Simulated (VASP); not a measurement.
Input of a VASP 6.6.1 run:

Contents of INCAR:

```
  PREC = Accurate
  ENCUT = 520
  EDIFF = 1E-6
  ISMEAR = -1
  SIGMA = 0.15
  LREAL = F
  LASPH = T
  NELM = 100
  ALGO = Normal
  ISIF = 2
  LWAVE = F
  LCHARG = F
  GGA = CA
  NBANDS = 15
```

Contents of KPOINTS:

```
regular mesh
0
Gamma
  26 26 26
```

Contents of POSCAR:

```
TiC
1.0
    0.0000000000      2.1657188437      2.1657188437
    2.1657188437      0.0000000000      2.1657188437
    2.1657188437      2.1657188437      0.0000000000
Ti C
1 1
Direct
    0.0000000000      0.0000000000      0.0000000000
    0.5000000000      0.5000000000      0.5000000000
```

Potentials or basis: VASP PAW LDA potentials, release 64 (Ti_sv, C).

Run with:

```bash
$ cat potpaw_LDA.64/Ti_sv/POTCAR potpaw_LDA.64/C/POTCAR > POTCAR
$ mpirun -np 1 vasp_std > vasp.out
```

Problem. What does it give for the band gap on the k mesh?

Solution. Zero (bands 8 and 9 overlap by 1.05 eV).

Problem. What does it give for the pressure?

Solution. -11.9 GPa.

Caveat: the cell stands under tension.

The LDA single point behind this (2 atoms in its input) took 80 s of wall time on one MPI rank of Intel Xeon 8481C. The host was shared with other jobs.
